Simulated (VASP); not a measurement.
Input of a VASP 6.6.1 run:

INCAR

```
ALGO = Normal ; EDIFF = 1E-6
ENCUT = 600 ; GGA = PE
GGA_COMPAT = F ; ISIF = 2
ISMEAR = 0 ; LASPH = T
LCHARG = T ; LELF = T
LREAL = F ; LVHAR = T
LWAVE = F ; NBANDS = 11
NELM = 120 ; PREC = Accurate
SIGMA = 0.15
```

Contents of KPOINTS:

```
k-points
0
Gamma
  4 4 4
```

POSCAR

```
MgSe
1.0
    0.0000000000      2.7661449313      2.7661449313
    2.7661449313      0.0000000000      2.7661449313
    2.7661449313      2.7661449313      0.0000000000
Mg Se
1 1
Direct
    0.5000000000      0.5000000000      0.5000000000
    0.0000000000      0.0000000000      0.0000000000
```

Potentials or basis: VASP PAW PBE potentials, release 64 (Mg, Se).

Launch:

```bash
$ cat potpaw_PBE.64/Mg/POTCAR potpaw_PBE.64/Se/POTCAR > POTCAR
$ mpirun -np 1 vasp_std > vasp.out
```

Predict the pressure.

-0.5 GPa.

Estimate the band gap on the k mesh.

1.69 eV, indirect (least direct gap 2.29 eV).

Caveat: the k points lie up to 0.49 Å⁻¹ apart. A k mesh can miss the band edges.

Run time: the PBE single point behind this (2 atoms in its input) took 6 s of wall time on one MPI rank of Intel Xeon Platinum 8559C (Emerald Rapids). The host was shared, so the time is rough.
